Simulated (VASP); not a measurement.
Set up this calculation in VASP 6.6.1, as the native input.

| Quantity | Value |
| --- | --- |
| Task | single point |
| Functional | PBE |
| Potentials or basis | VASP PAW PBE potentials, release 64 (Ba_sv, Er_3), 4f in core |
| Cutoff | 500 eV |
| k mesh | 4 × 4 × 2 |
| Occupations | gaussian, width 0.1 eV |
| Spin | no spin polarisation |
| Dipole correction | no |
| Further INCAR settings | ALGO = Normal; EDIFF = 1e-06; NBANDS = 32 |

The structure of Ba4Er lies in POSCAR:

```
Ba4Er
1.0
    7.6631847703     -2.2558726796      0.0000000000
    7.6631847703      2.2558726796      0.0000000000
   -7.4731702672      0.0000000000      7.8502439280
Ba Er
4 1
Direct
    0.0827776292      0.0827776292      0.3604332681
    0.9172223708      0.9172223708      0.6395667319
    0.2726842812      0.2726842812      0.1877908675
    0.7273157188      0.7273157188      0.8122091325
    0.5000000000      0.5000000000      0.0000000000
```

The input as run:

INCAR

```
  PREC = Accurate
  ENCUT = 500
  EDIFF = 1E-6
  ISMEAR = 0
  SIGMA = 0.1
  LREAL = F
  LASPH = T
  NELM = 200
  ALGO = Normal
  ISIF = 2
  LWAVE = F
  LCHARG = F
  GGA = PE
  NBANDS = 32
  GGA_COMPAT = F
  LMAXMIX = 6
```

KPOINTS

```
regular mesh
0
Gamma
  4 4 2
```

Potentials or basis: VASP PAW PBE potentials, release 64 (Ba_sv, Er_3), 4f in core.

Run with:

```bash
$ cat potpaw_PBE.64/Ba_sv/POTCAR potpaw_PBE.64/Er_3/POTCAR > POTCAR
$ mpirun -np 1 vasp_std > vasp.out
```

Results of the run:

| Property | Result |
| --- | --- |
| Pressure | 0.1 GPa |
| Largest force | 0.034 eV/Å |
| Band gap on the k mesh | zero (an odd number of electrons rules out a gap without spin polarisation) |

Caveat: the k points lie up to 0.38 Å⁻¹ apart, too coarse for converged energies and pressures of a metal; spin-orbit coupling is left out, which moves the levels of the heavy elements; the 4f electrons are frozen in the core, so they carry no moment and show no levels.

Run time: 3.1 min on 1 thread of AMD EPYC 9R45 96-Core Processor (Zen 5) (shared host), peak memory 0.56 GiB.
